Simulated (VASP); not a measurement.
Input of a VASP 6.6.1 run:

Contents of INCAR:

```
SYSTEM = Rh
ALGO     = Normal         ! electronic algorithm
EDIFF    = 1E-6           ! SCF threshold, eV
ENCUT    = 500            ! plane-wave cutoff, eV
GGA_COMPAT= .FALSE.      
ISIF     = 2              ! what is computed and relaxed
ISMEAR   = 0              ! smearing method
LASPH    = .TRUE.         ! aspherical terms in the spheres
LCHARG   = .FALSE.        ! write CHGCAR
LREAL    = .FALSE.        ! projectors in reciprocal space
LWAVE    = .FALSE.        ! write WAVECAR
NBANDS   = 14             ! bands
NELM     = 120            ! most SCF steps
PREC     = Accurate       ! precision mode
SIGMA    = 0.1            ! smearing width, eV
```

The input KPOINTS:

```
k-points
0
G
  8 8 8
  0 0 0
```

The input POSCAR:

```
Rh
1.0
    0.0000000000      1.8978500000      1.8978500000
    1.8978500000      0.0000000000      1.8978500000
    1.8978500000      1.8978500000      0.0000000000
Rh
1
Direct
    0.0000000000      0.0000000000      0.0000000000
```

Potentials or basis: VASP PAW LDA potentials, release 64 (Rh_pv).

The run is started by

```console
$ cat potpaw_LDA.64/Rh_pv/POTCAR > POTCAR
$ mpirun -np 1 vasp_std > vasp.out
```

Q: What does it give for the band gap on the k mesh?

A: Zero (an odd number of electrons rules out a gap without spin polarisation).

Q: Predict the pressure.

A: -8.0 GPa.

Caveat: the cell stands under tension.

Run time: the LDA single point behind this needed 4.1 s (wall time) on one MPI rank of Intel Xeon 8481C. The host was shared with other jobs, which can slow a run.
